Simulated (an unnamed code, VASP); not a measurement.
Cu3O2 in VASP and in the unnamed code

Contents of INCAR:

```
PREC = Accurate
ENCUT = 520
EDIFF = 1E-6
ISMEAR = 0
SIGMA = 0.15
LREAL = F
LASPH = T
NELM = 80
ALGO = Normal
ISIF = 2
LWAVE = F
LCHARG = F
GGA = PE
NBANDS = 30
```

KPOINTS

```
Automatic mesh
0
Gamma
  14 14 14
```

POSCAR

```
Cu3O2
1.0
   -1.9926500000      1.9926500000      3.4749500000
    1.9926500000     -1.9926500000      3.4749500000
    1.9926500000      1.9926500000     -3.4749500000
Cu O
3 2
Direct
    0.2500000000      0.7500000000      0.5000000000
    0.7500000000      0.2500000000      0.5000000000
    0.0000000000      0.0000000000      0.0000000000
    0.0000000000      0.5000000000      0.5000000000
    0.5000000000      0.0000000000      0.5000000000
```

Input for the unnamed code:

```yaml
crystal:
  lattice:
    - [-1.99265, 1.99265, 3.47495]
    - [1.99265, -1.99265, 3.47495]
    - [1.99265, 1.99265, -3.47495]
  atoms:
    - { symbol: Cu, position: [0.25, 0.75, 0.5] }
    - { symbol: Cu, position: [0.75, 0.25, 0.5] }
    - { symbol: Cu, position: [0.0, 0.0, 0.0] }
    - { symbol: O, position: [0.0, 0.5, 0.5] }
    - { symbol: O, position: [0.5, 0.0, 0.5] }
basis:
  ecutwfc: 520.0
kpoints:
  mp_grid: { grid: [14, 14, 14] }
hamiltonian:
  xc: pbe
  pseudopotentials: { kind: paw, paw: { folder: soft_1 } }
scf:
  occupations: { method: gaussian, width: 0.15 }
output:
  forces: true
  stress: true
  eigenvalues: true
```

Alike in both runs: task single point; functional PBE; k mesh 14 × 14 × 14; occupations gaussian, width 0.15 eV; no spin polarisation.

|  | VASP | unnamed code |
| --- | --- | --- |
| version | VASP 6.6.1 | unnamed code |
| potentials or method | VASP PAW PBE potentials, release 64 (Cu, O) | scalar-relativistic, plane waves, PAW |
| plane-wave cutoff (eV) | 520 | 520 |
| valence electrons in the cell | 45 | 69 |

```tsv
	VASP	unnamed code	unnamed code less VASP
gap on the k mesh at the Fermi level (eV)	none	none	-
pressure (GPa)	21.2	20.1	-1.11
traceless stress, the component that is largest in VASP (GPa)	22.01	20.62	-1.393
```

A gap of «none» marks a metal or a gap that the smearing closes. VASP's potentials hold 45 valence electrons a cell and the unnamed code's 69, so a difference there can come from the potentials and not from the codes.

Cost of the runs:

- unnamed code: 16 s of wall time on 4 threads of an Arm Neoverse V2, started by `dft run input.yaml --threads 4 --pin off --max-ram 8192MiB --backend cpu --events-out ev --progress --plain --runs-dir out`.

Each run was timed once on a shared host, so it is rough. A time includes anything else that the run computed. The unnamed code was a development build.
